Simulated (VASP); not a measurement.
# K3Na (Pm-3m) in VASP: single point with LDA

Aim: the single point of K3Na with LDA.

Program: VASP 6.6.1. These are calculated values, not measurements. Logs are shortened: lines on timing, memory, paths and dates and some standing lists are left out, and cuts for length are marked.

## Step 1: The cell of the first run

It takes space group Pm-3m (No. 221, cubic). The conventional cell has a = 7.160 Å, b = 7.160 Å, c = 7.160 Å, α = 90.00°, β = 90.00°, γ = 90.00°. Within 4.7 Å of Na (site symmetry m-3m) lie 6 K at 3.58 Å. Within 4.7 Å of K (site symmetry 4/mmm) lie 2 Na at 3.58 Å.

## Step 2: Single point, LDA

INCAR reads:

```
PREC     = Accurate       # precision mode
ENCUT    = 500            # plane-wave cutoff, eV
EDIFF    = 1E-6           # SCF threshold, eV
ISMEAR   = -1             # smearing method
SIGMA    = 0.1            # smearing width, eV
LREAL    = F              # projectors in reciprocal space
LASPH    = T              # aspherical terms in the spheres
NELM     = 120            # most SCF steps
ALGO     = Normal         # electronic algorithm
ISIF     = 2              # what is computed and relaxed
LWAVE    = F              # write WAVECAR
LCHARG   = F              # write CHGCAR
NBANDS   = 25             # bands
GGA_COMPAT= F
```

KPOINTS reads:

```
regular mesh
0
Gamma
  3 3 3
```

POSCAR reads:

```
K3Na
1.0
    7.1603815795      0.0000000000      0.0000000000
    0.0000000000      7.1603815795      0.0000000000
    0.0000000000      0.0000000000      7.1603815795
Na K
1 3
Direct
    0.0000000000      0.0000000000      0.0000000000
    0.5000000000      0.0000000000      0.0000000000
    0.0000000000      0.0000000000      0.5000000000
    0.0000000000      0.5000000000      0.0000000000
```

Potentials or basis: VASP PAW LDA potentials, release 64 (Na_pv, K_sv).

Started as:

```
$ cat potpaw_LDA.64/Na_pv/POTCAR potpaw_LDA.64/K_sv/POTCAR > POTCAR
$ mpirun -np 1 vasp_std > vasp.out
```

OUTCAR:

```text
PREC = Accurate
   ENCUT = 500
   EDIFF = 1E-6
   ISMEAR = -1
   LREAL = F
   LASPH = T
   NELM = 120
   ISIF = 2

 ion  position               nearest neighbor table
   1  0.000  0.000  0.000-
   2  0.500  0.000  0.000-
   3  0.000  0.000  0.500-
   4  0.000  0.500  0.000-

  LATTYP: Found a simple cubic cell.
 ALAT       =     7.1603815795

  Lattice vectors:

 A1 = (   7.1603815795,   0.0000000000,   0.0000000000)
 A2 = (   0.0000000000,   7.1603815795,   0.0000000000)
 A3 = (   0.0000000000,   0.0000000000,   7.1603815795)

Analysis of symmetry for initial positions (statically):
=====================================================================
 Subroutine PRICEL returns:
 Original cell was already a primitive cell.

 Routine SETGRP: Setting up the symmetry group for a
 simple cubic supercell.

 Subroutine GETGRP returns: Found 48 space group operations
 (whereof 48 operations were pure point group operations)
 out of a pool of 48 trial point group operations.

The static configuration has the point symmetry O_h .

Analysis of symmetry for dynamics (positions and initial velocities):
=====================================================================
 Subroutine PRICEL returns:
 Original cell was already a primitive cell.

 Routine SETGRP: Setting up the symmetry group for a
 simple cubic supercell.

 Subroutine GETGRP returns: Found 48 space group operations
 (whereof 48 operations were pure point group operations)
 out of a pool of 48 trial point group operations.

The dynamic configuration has the point symmetry O_h .

 Subroutine INISYM returns: Found 48 space group operations
 (whereof 48 operations are pure point group operations),
 and found     1 'primitive' translations

----------------------------------------------------------------------------------------

                                     Primitive cell

  volume of cell :     367.1204

  direct lattice vectors                    reciprocal lattice vectors
     7.160381580  0.000000000  0.000000000     0.139657362  0.000000000  0.000000000
     0.000000000  7.160381580  0.000000000     0.000000000  0.139657362  0.000000000
[... 61 lines left out ...]
   ICHARG =      2    charge: 1-file 2-atom 10-const
   ISPIN  =      1    spin polarized calculation?
   LNONCOLLINEAR =      F non collinear calculations
   LSORBIT =      F    spin-orbit coupling
   LASPH  =      T    aspherical Exc in radial PAW
   ENCUT  =  500.0 eV  36.75 Ry    6.06 a.u.  13.06 13.06 13.06*2*pi/ulx,y,z
   NELM   =    120;   NELMIN=  2; NELMDL= -5     # of ELM steps
   EDIFF  = 0.1E-05   stopping-criterion for ELM
   LREAL  =      F    real-space projection
   EDIFFG = 0.1E-04   stopping-criterion for IOM
   NSW    =      0    number of steps for IOM
   IBRION =     -1    ionic relax: 0-MD 1-quasi-New 2-CG
   NFREE  =      0    steps in history (QN), initial steepest desc. (CG)
   ISIF   =      2    stress and relaxation
   ISYM   =      2    0-nonsym 1-usesym 2-fastsym
   POTIM  = 0.5000    time-step for ionic-motion
   TEBEG  =    0.0;   TEEND  =   0.0 temperature during run
   PSTRESS=    0.0 pullay stress
   NELECT =      34.0000    total number of electrons
   NUPDOWN=      -1.0000    fix difference up-down
   EMIN   =  10.00;   EMAX   =-10.00  energy-range for DOS
   EFERMI =   0.00;   METHOD = LEGACY
   ISMEAR =    -1;   SIGMA  =   0.10  broadening in eV -4-tet -1-fermi 0-gaus
   EFERMI_NEDOS =   21; number of points for ismear=-14 and -15
   IALGO  =     38    algorithm
   IMIX   =      4    mixing-type and parameters
     AMIX     =   0.40;   BMIX     =  1.00
     AMIX_MAG =   1.60;   BMIX_MAG =  1.00
  volume/ion in A,a.u.               =      91.78       619.36
  Fermi-wavevector in a.u.,A,eV,Ry     =   0.740682  1.399686  7.464285  0.548609
  Thomas-Fermi vector in A             =   1.835142
   LORBIT       =      0    0 simple, 1 ext, 2 COOP (PROOUT), +10 PAW based schemes
   GGA     = CA    functional components
   LHFCALC =     F    Hartree Fock is set to
   AEXX    =    0.0000 exact exchange contribution
   IVDW    =     0    specifies the selected vdW correction
   LEPSILON=     F    determine dielectric tensor
   LRPA    =     F    only Hartree local field effects (RPA)
 non-spin polarized calculation
  energy-cutoff  :      500.00
  volume of cell :      367.12
 maximum number of plane-waves:      9357
 NGX is ok and might be reduce to    54

 number of electron      33.9999984 magnetization

 Free energy of the ion-electron system (eV)
  ---------------------------------------------------
  ext. energy  EPLUGINS =         0.00000000
  ---------------------------------------------------
  free energy    TOTEN  =        -3.94510351 eV

  energy without entropy =       -3.73781056  energy(sigma->0) =       -3.84145703

 E-fermi :  -0.9324     XC(G=0):  -4.9393

 val. band max:       -1.0014099550   @ k =   0.3333   0.3333   0.0000
 cond. band min:      -0.8110927050   @ k =   0.3333   0.3333   0.3333
 fundamental gap:      0.1903172500
 Fermi energy:        -0.9323954784

 k-point     1 :       0.0000    0.0000    0.0000
  band No.  band energies     occupation
      1     -32.9025      2.00000
      2     -32.9012      2.00000
      3     -32.9012      2.00000
      4     -26.1274      2.00000
      5     -26.1274      2.00000
      6     -26.1274      2.00000
[... 101 lines left out ...]
     24       2.0771      0.00000
     25       2.2725      0.00000

------------------------ aborting loop because EDIFF is reached ----------------------------------------

  FORCE on cell =-STRESS in cart. coord.  units (eV):
  Direction    XX          YY          ZZ          XY          YZ          ZX
  --------------------------------------------------------------------------------------
  -------------------------------------------------------------------------------------
  Total       -0.0239912     -0.0239912     -0.0239912      0.0000000      0.0000000      0.0000000
  in kB       -0.1047018     -0.1047018     -0.1047018      0.0000000      0.0000000      0.0000000
  external PRESSURE =      -0.1047018 kB  Pullay stress =       0.0000000 kB

 VOLUME and BASIS-vectors are now :
 -----------------------------------------------------------------------------
  energy-cutoff  :      500.00
  volume of cell :      367.12
      direct lattice vectors                 reciprocal lattice vectors
     7.160381580  0.000000000  0.000000000     0.139657362  0.000000000  0.000000000
     0.000000000  7.160381580  0.000000000     0.000000000  0.139657362  0.000000000
     0.000000000  0.000000000  7.160381580     0.000000000  0.000000000  0.139657362

 POSITION                                       TOTAL-FORCE (eV/Angst)
 -----------------------------------------------------------------------------------
      0.00000      0.00000      0.00000         0.000000      0.000000      0.000000
      3.58019      0.00000      0.00000         0.000000      0.000000      0.000000
      0.00000      0.00000      3.58019         0.000000      0.000000      0.000000
      0.00000      3.58019      0.00000         0.000000      0.000000      0.000000
 -----------------------------------------------------------------------------------
    total drift:                                0.000000      0.000000      0.000000

  FREE ENERGIE OF THE ION-ELECTRON SYSTEM (eV)
  ---------------------------------------------------
  free  energy   TOTEN  =        -3.9451035121 eV

  energy  without entropy=       -3.7378105559  energy(sigma->0) =       -3.84145703
```

Wall time 29 s (1 thread of Intel Xeon (Emerald Rapids), shared host); peak memory 0.3 GiB.

Results:

```
Free energy            : -3.9451 eV
Pressure               : 0.0 GPa
Band gap on the k mesh : zero (bands 17 and 18 overlap by 0.86 eV)
```

Levels at points of the mesh, in eV from the Fermi level:
```tsv
k point	band 14	band 15	band 16	band 17	band 18	band 19
(0.00, 0.00, 0.00)	-15.67	-15.67	-2.02	0.79	1.11	1.11
```

The gap in the log of VASP goes by the Fermi energy; the results here count the filled bands.